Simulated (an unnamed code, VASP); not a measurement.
Two plane-wave programs on Re

```
Re
1.0
     4.49413    0.00000    0.00000
    -2.24707    3.89203    0.00000
     0.00000    0.00000    2.81565
Re
3
Direct
  0.00000 0.00000 0.00000
  0.33333 0.66667 0.50000
  0.66667 0.33333 0.50000
```

Alike in both runs: task single point; functional PBE; k mesh 9 × 9 × 13; occupations fermi-dirac, width 0.1 eV; no spin polarisation.

|  | VASP | unnamed code |
| --- | --- | --- |
| version | VASP 6.6.1 | unnamed code |
| potentials or method | VASP PAW PBE potentials, release 64 (Re_sv_GW) | plane waves (420 eV) with PAW, scalar-relativistic |
| plane-wave cutoff (eV) | 560 | 420 |
| valence electrons in the cell | 45 | 45 |

|  | VASP | unnamed code | unnamed code less VASP |
| --- | --- | --- | --- |
| pressure (GPa) | -23.8 | -22.5 | +1.35 |
| traceless stress, the component that is largest in VASP (GPa) | 1.25 | 1.26 | +0.008 |

With one functional, cell and mesh, what is left measures potentials, basis and numerics.

Neither program's run includes spin-orbit coupling.
